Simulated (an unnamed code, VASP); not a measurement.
## One calculation of Si2W, two programs

```
CELL_PARAMETERS angstrom
-1.55922 1.55922 3.82008
1.55922 -1.55922 3.82008
1.55922 1.55922 -3.82008
ATOMIC_POSITIONS crystal
W 0.00000 0.00000 0.00000
Si 0.33500 0.33500 0.00000
Si 0.66500 0.66500 0.00000
```

Alike in both runs: task relaxation of cell and atoms; functional PBE; k mesh 14 × 14 × 14; occupations fermi-dirac, width 0.1 eV; no spin polarisation.

```csv
,VASP,unnamed code
version,VASP 6.6.1,unnamed code
potentials or method,"VASP PAW PBE potentials, release 64 (W_sv, Si)","PAW with the unnamed code's default frozen-core files, scalar-relativistic"
plane-wave cutoff (eV),600,420
valence electrons in the cell,22,22
```

```tsv
	VASP	unnamed code	unnamed code less VASP
relaxed volume (Å³/atom)	13.68	13.67	-0.008
relaxed length of the cell vector where the two differ most in proportion (Å)	4.550	4.549	-0.0004
```

Neither program's run includes spin-orbit coupling.

Cost of the runs:

- unnamed code: 25 s of wall time on 1 thread of an AMD EPYC 7R43 (Zen 3), started by `dft run input.yaml --threads 1 --pin off --max-ram 3072MiB --backend cpu --events-out ev --progress --plain --runs-dir out`.

Each run was timed once on a host shared with other jobs, which can slow it. The unnamed code's time covers its whole relaxation, of 6 steps. The unnamed code was a development build.
